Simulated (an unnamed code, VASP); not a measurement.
Na in VASP and in the unnamed code

File INCAR:

```
SYSTEM = Na
  PREC = Accurate
  ENCUT = 600
  EDIFF = 1E-6
  ISMEAR = 0
  SIGMA = 0.1
  LREAL = .FALSE.
  LASPH = .TRUE.
  NELM = 80
  ALGO = Fast
  ISIF = 3
  LWAVE = .FALSE.
  LCHARG = .FALSE.
  GGA = PE
  IBRION = 2
  NSW = 80
  EDIFFG = -0.01
```

The input KPOINTS:

```
Automatic mesh
0
G
  14 14 14
  0 0 0
```

The input POSCAR:

```
Na
1.0
    0.0000000000      2.6407232948      2.6407232948
    2.6407232948      0.0000000000      2.6407232948
    2.6407232948      2.6407232948      0.0000000000
Na
1
Direct
    0.0000000000      0.0000000000      0.0000000000
```

Input for the unnamed code:

```yaml
crystal:
  lattice:
    - [0.0, 2.6407232948, 2.6407232948]
    - [2.6407232948, 0.0, 2.6407232948]
    - [2.6407232948, 2.6407232948, 0.0]
  atoms:
    - { symbol: Na, position: [0.0, 0.0, 0.0] }
basis:
  ecutwfc: 420
kpoints:
  mp_grid: { grid: [14, 14, 14] }
hamiltonian:
  xc: pbe
scf:
  occupations: { method: gaussian, width: 0.1 }
output:
  forces: true
  stress: true
  eigenvalues: true
relax:
  adjacent_minimum: "off"
  f_tol: 0.01
  max_steps: 60
  cell: { stress_tol: 0.1 }
```

Alike in both runs: task relaxation of cell and atoms; functional PBE; k mesh 14 × 14 × 14; occupations gaussian, width 0.1 eV; no spin polarisation.

```csv
,VASP,unnamed code
version,VASP 6.6.1,unnamed code
potentials or method,"VASP PAW PBE potentials, release 64 (Na_pv)","scalar-relativistic, plane waves, PAW"
plane-wave cutoff (eV),600,420
valence electrons in the cell,7,9
```

The unnamed code gave:

| Property | Result |
| --- | --- |
| gap on the k mesh at the Fermi level, each at its own relaxed structure (eV) | none |
| relaxed volume (Å³/atom) | 36.83 |
| relaxed length of the cell vector where the two differ most in proportion (Å) | 3.735 |

Task: Which values does VASP return?

Result: gap on the k mesh at the Fermi level, each at its own relaxed structure (eV): none; relaxed volume (Å³/atom): 36.89; relaxed length of the cell vector where the two differ most in proportion (Å): 3.737.

A gap of «none» marks a metal or a gap that the smearing closes. VASP's potentials hold 7 valence electrons a cell and the unnamed code's 9, so a difference there can come from the potentials and not from the codes.

Run times:

|  | VASP | unnamed code |
| --- | --- | --- |
| wall time | not given | 10 s |
| run on | 1 core | 1 thread |
| processor | AMD EPYC 9R45 (Zen 5) | Intel Xeon at 2.5 GHz (Skylake/Cascade Lake) |
| launch command | `mpirun -np 1 vasp_std > vasp.out` | `dft run input.yaml --threads 1 --pin off --max-ram 2560MiB --backend cpu --events-out ev --progress --plain --runs-dir out` |

Each run was timed once on a shared host, so it is rough. The unnamed code's time covers its whole relaxation, of 2 steps. The unnamed code was a development build.
